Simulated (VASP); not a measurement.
# SiO2 (P3_221) in VASP: further runs, part 3 of 3

VASP 6.6.1. The steps go on from the part before.

### 6 Single point, PBEsol (mode 1 (-64.3 1/cm) frozen in, largest displacement +0.163 Å)

Contents of INCAR:

```
SYSTEM = SiO2
  PREC = Accurate
  ENCUT = 600
  EDIFF = 1E-6
  ISMEAR = 0
  SIGMA = 0.05
  LREAL = .False.
  LASPH = .True.
  NELM = 120
  ALGO = Normal
  ISIF = 2
  LWAVE = .False.
  LCHARG = .False.
  GGA = PS
  NBANDS = 34
  GGA_COMPAT = .False.
```

Contents of KPOINTS:

```
regular mesh
0
Gamma
  6 6 4
  0 0 0
```

Contents of POSCAR:

```
SiO2
1.0
    5.0797170108      0.0000000000      0.0000000000
   -2.5398585054      4.3991639754      0.0000000000
    0.0000000000      0.0000000000      5.5590141059
Si O
3 6
Direct
    0.4888662874      0.0000000000      0.0000000000
    0.5111337126      0.5111337126      0.3333333333
    0.0000000000      0.4888662874      0.6666666667
    0.4154623971      0.2315743105      0.1471779766
    0.2315743105      0.4154623971      0.5194886900
    0.7684256895      0.1838880865      0.8138446433
    0.5845376029      0.8161119135      0.1861553567
    0.8161119135      0.5845376029      0.4805113100
    0.1838880865      0.7684256895      0.8528220234
```

Potentials or basis: VASP PAW PBE potentials, release 64 (Si, O).

Launch:

```
$ cat potpaw_PBE.64/Si/POTCAR potpaw_PBE.64/O/POTCAR > POTCAR
$ mpirun -np 1 vasp_std > vasp.out
```

OUTCAR:

```text
SYSTEM = SiO2
   PREC = Accurate
   ENCUT = 600
   EDIFF = 1E-6
   ISMEAR = 0
   LREAL = .False.
   LASPH = .True.
   NELM = 120
   ISIF = 2
   GGA = PS

 ion  position               nearest neighbor table
   1  0.489  0.000  0.000-   4 1.62   9 1.62   7 1.62   6 1.62   3 3.15   2 3.15   2 3.15   3 3.15

   2  0.511  0.511  0.333-   7 1.62   8 1.62   5 1.62   4 1.62   1 3.15   1 3.15   3 3.15   3 3.15

   3  0.000  0.489  0.667-   5 1.62   6 1.62   8 1.62   9 1.62   1 3.15   1 3.15   2 3.15   2 3.15

   4  0.415  0.232  0.147-   1 1.62   2 1.62
   5  0.232  0.415  0.519-   3 1.62   2 1.62
   6  0.768  0.184  0.814-   3 1.62   1 1.62
[... 1107 lines left out ...]
  external PRESSURE =     -17.2011417 kB  Pullay stress =       0.0000000 kB

 VOLUME and BASIS-vectors are now :
 -----------------------------------------------------------------------------
  energy-cutoff  :      600.00
  volume of cell :      124.22
      direct lattice vectors                 reciprocal lattice vectors
     5.079717011  0.000000000  0.000000000     0.196861360  0.113657959  0.000000000
    -2.539858505  4.399163975  0.000000000     0.000000000  0.227315919  0.000000000
     0.000000000  0.000000000  5.559014106     0.000000000  0.000000000  0.179888013

 POSITION                                       TOTAL-FORCE (eV/Angst)
 -----------------------------------------------------------------------------------
      2.48330      0.00000      0.00000        -0.026472      0.000000      0.000000
      1.29821      2.24856      1.85300         0.013236      0.022926      0.000000
     -1.24165      2.15060      3.70601         0.013236     -0.022926      0.000000
      1.52227      1.01873      0.81816         0.058325      0.039801      0.004985
      0.12112      1.82769      2.88784         0.005306      0.070412     -0.004985
      3.43634      0.80895      4.52417        -0.063631      0.030610      0.004985
      0.89648      3.59021      1.03484        -0.063631     -0.030610     -0.004985
      2.66097      2.57148      2.67117         0.005306     -0.070412      0.004985
     -1.01759      3.38043      4.74085         0.058325     -0.039801     -0.004985
 -----------------------------------------------------------------------------------
    total drift:                               -0.000000      0.000000      0.000001

  FREE ENERGIE OF THE ION-ELECTRON SYSTEM (eV)
  ---------------------------------------------------
  free  energy   TOTEN  =       -73.9947811750 eV

  energy  without entropy=      -73.9947811750  energy(sigma->0) =      -73.99478118
```

OSZICAR:

```text
N       E                     dE             d eps       ncg     rms          rms(c)
DAV:   1     0.308819793469E+03    0.30882E+03   -0.26743E+04  1632   0.145E+03
DAV:   2    -0.600009963940E+02   -0.36882E+03   -0.35462E+03  2112   0.313E+02
DAV:   3    -0.825849908077E+02   -0.22584E+02   -0.22469E+02  2070   0.813E+01
DAV:   4    -0.828526427534E+02   -0.26765E+00   -0.26730E+00  2048   0.988E+00
DAV:   5    -0.828566792323E+02   -0.40365E-02   -0.40344E-02  2062   0.120E+00    0.245E+01
DAV:   6    -0.740887064534E+02    0.87680E+01   -0.31810E+01  1904   0.297E+01    0.121E+01
DAV:   7    -0.740193227381E+02    0.69384E-01   -0.84877E-01  1960   0.452E+00    0.438E+00
DAV:   8    -0.739867635236E+02    0.32559E-01   -0.41554E-02  2052   0.155E+00    0.159E+00
DAV:   9    -0.739922718597E+02   -0.55083E-02   -0.20054E-02  1820   0.102E+00    0.348E-01
DAV:  10    -0.739948104863E+02   -0.25386E-02   -0.44734E-03  1974   0.327E-01    0.104E-01
DAV:  11    -0.739947678183E+02    0.42668E-04   -0.12308E-03  2016   0.200E-01    0.287E-02
DAV:  12    -0.739947769401E+02   -0.91217E-05   -0.37186E-05  2016   0.347E-02    0.225E-02
DAV:  13    -0.739947808013E+02   -0.38613E-05   -0.25472E-05  1888   0.259E-02    0.362E-03
DAV:  14    -0.739947811750E+02   -0.37374E-06   -0.81147E-07  1512   0.538E-03
   1 F= -.73994781E+02 E0= -.73994781E+02  d E =-.750519E-14
```

stdout:

```text
POSCAR found type information on POSCAR SiO
 POSCAR found :  2 types and       9 ions
 scaLAPACK will be used
 -----------------------------------------------------------------------------
|                                                                             |
|                                                                             |
|     You enforced a specific xc type in the INCAR file but a different       |
|     I HOPE YOU KNOW WHAT YOU ARE DOING!                                     |
|                                                                             |
 -----------------------------------------------------------------------------

 LDA part: xc-table for (Slater+PW92), standard interpolation
 POSCAR, INCAR and KPOINTS ok, starting setup
 FFT: planning ... GRIDC
 FFT: planning ... GRID_SOFT
 FFT: planning ... GRID
 WAVECAR not read
 entering main loop
```

Run time: 2.2 min. Hardware: 1 thread of Intel Xeon 6975P-C, shared host; peak memory 0.31 GiB.

What came out:

```yaml
Free_energy: -73.9948 eV
Pressure: -1.7 GPa
Largest_force: 0.071 eV/Å
Band_gap_on_the_k_mesh: 5.52 eV, indirect (least direct gap 5.78 eV)
```

Forces in eV/Å, atoms in the order of the input:
```
Si  -0.026  0.000  0.000
Si   0.013  0.023  0.000
Si   0.013 -0.023  0.000
O    0.058  0.040  0.005
O    0.005  0.070 -0.005
O   -0.064  0.031  0.005
O   -0.064 -0.031 -0.005
O    0.005 -0.070  0.005
O    0.058 -0.040 -0.005
```

Caveat: the cell differs from its parent crystal (mode 1 (-64.3 1/cm) frozen in, largest displacement +0.163 Å); the PAW data sets were made with another functional, which shifts forces and pressure a little.

### 7 Single point, PBEsol

Contents of INCAR:

```
SYSTEM = SiO2
PREC = Accurate
ENCUT = 600
EDIFF = 1E-6
ISMEAR = 0
SIGMA = 0.05
LREAL = .FALSE.
LASPH = .TRUE.
NELM = 120
ALGO = Normal
ISIF = 2
LWAVE = .FALSE.
LCHARG = .FALSE.
GGA = PS
NELECT = 47.0
NBANDS = 34
GGA_COMPAT = .FALSE.
```

Contents of KPOINTS:

```
regular mesh
0
G
  6 6 4
  0 0 0
```

Contents of POSCAR:

```
SiO2
1.0
    5.0797170108      0.0000000000      0.0000000000
   -2.5398585054      4.3991639754      0.0000000000
    0.0000000000      0.0000000000      5.5590141059
Si O
3 6
Direct
    0.5089069701      0.0000000000      0.0000000000
    0.4910930299      0.4910930299      0.3333333333
    0.0000000000      0.5089069701      0.6666666667
    0.4154623971      0.1886567089      0.1822576187
    0.1886567089      0.4154623971      0.4844090480
    0.8113432911      0.2268056881      0.8489242854
    0.5845376029      0.7731943119      0.1510757146
    0.7731943119      0.5845376029      0.5155909520
    0.2268056881      0.8113432911      0.8177423813
```

Launch:

```
$ cat potpaw_PBE.64/Si/POTCAR potpaw_PBE.64/O/POTCAR > POTCAR
$ mpirun -np 1 vasp_std > vasp.out
```

Wall time 2.4 min (1 thread of Intel Xeon 6975P-C, shared host); peak memory 0.32 GiB.

Results (log left out):

* Free energy: -74.0778 eV
* Largest force: 0.107 eV/Å

Forces in eV/Å, atoms in the order of the input:
```
Si   0.011  0.000  0.000
Si  -0.005 -0.009  0.000
Si  -0.005  0.009  0.000
O    0.100  0.019 -0.034
O   -0.033  0.096  0.034
O   -0.067  0.077 -0.034
O   -0.067 -0.077  0.034
O   -0.033 -0.096 -0.034
O    0.100 -0.019  0.034
```

Levels at points of the mesh, in eV from the Fermi level:
| k point | band 21 | band 22 | band 23 | band 24 | band 25 | band 26 |
| --- | --- | --- | --- | --- | --- | --- |
| (0.00, 0.00, 0.00) | -0.79 | -0.28 | -0.28 | -0.11 | 6.16 | 9.38 |
| (0.50, 0.00, 0.00) | -0.94 | -0.78 | -0.18 | 0.12 | 8.14 | 8.96 |
| (0.00, 0.00, 0.50) | -0.96 | -0.11 | 0.09 | 0.09 | 7.94 | 7.94 |
| (0.50, 0.00, 0.50) | -0.73 | -0.54 | -0.53 | -0.18 | 8.70 | 9.36 |

Caveat: the cell carries a net charge on a neutralising background, which shifts energy and pressure; the cell is charged against a uniform background, so pressure and absolute levels hang on convention; the PAW data sets were made with another functional, which shifts forces and pressure a little; an odd number of electrons without spin polarisation forces a metal; a magnetic or distorted state may lie lower.
